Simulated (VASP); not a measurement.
A run of VASP 6.6.1:

The input INCAR:

```
PREC     = Accurate       # precision mode
ENCUT    = 600            # plane-wave cutoff, eV
EDIFF    = 1E-6           # SCF threshold, eV
ISMEAR   = 0              # smearing method
SIGMA    = 0.05           # smearing width, eV
LREAL    = F              # projectors in reciprocal space
LASPH    = T              # aspherical terms in the spheres
NELM     = 200            # most SCF steps
ALGO     = Normal         # electronic algorithm
ISIF     = 2              # what is computed and relaxed
LWAVE    = F              # write WAVECAR
LCHARG   = F              # write CHGCAR
ISPIN    = 2              # spin polarisation
MAGMOM   = 4.67 -0.08     # initial moments
LORBIT   = 11             # projections on sites
LMAXMIX  = 6              # l up to which the mixer works
GGA      = CA             # functional
NBANDS   = 22             # bands
GGA_COMPAT= F
```

The input KPOINTS:

```
Automatic mesh
0
Gamma
  5 5 5
```

Contents of POSCAR:

```
PmTe
1.0
    3.7629149800      0.0000000000      0.0000000000
    0.0000000000      3.7629149800      0.0000000000
    0.0000000000      0.0000000000      3.7629149800
Pm Te
1 1
Direct
    0.0000000000      0.0000000000      0.0000000000
    0.5000000000      0.5000000000      0.5000000000
```

Potentials or basis: VASP PAW PBE potentials, release 64 (Pm, Te).

The run is started by

```sh
$ cat potpaw_PBE.64/Pm/POTCAR potpaw_PBE.64/Te/POTCAR > POTCAR
$ mpirun -np 1 vasp_std > vasp.out
```

Hardware: 1 thread of Intel(R) Xeon(R) Processor (Emerald Rapids), on a shared host.

Q: Estimate the wall time of this run.

A: It took 29 s on 1 thread of Intel(R) Xeon(R) Processor (Emerald Rapids), with other jobs on the host, peak memory 0.18 GiB. Counts: scf iterations 17, k points 10.
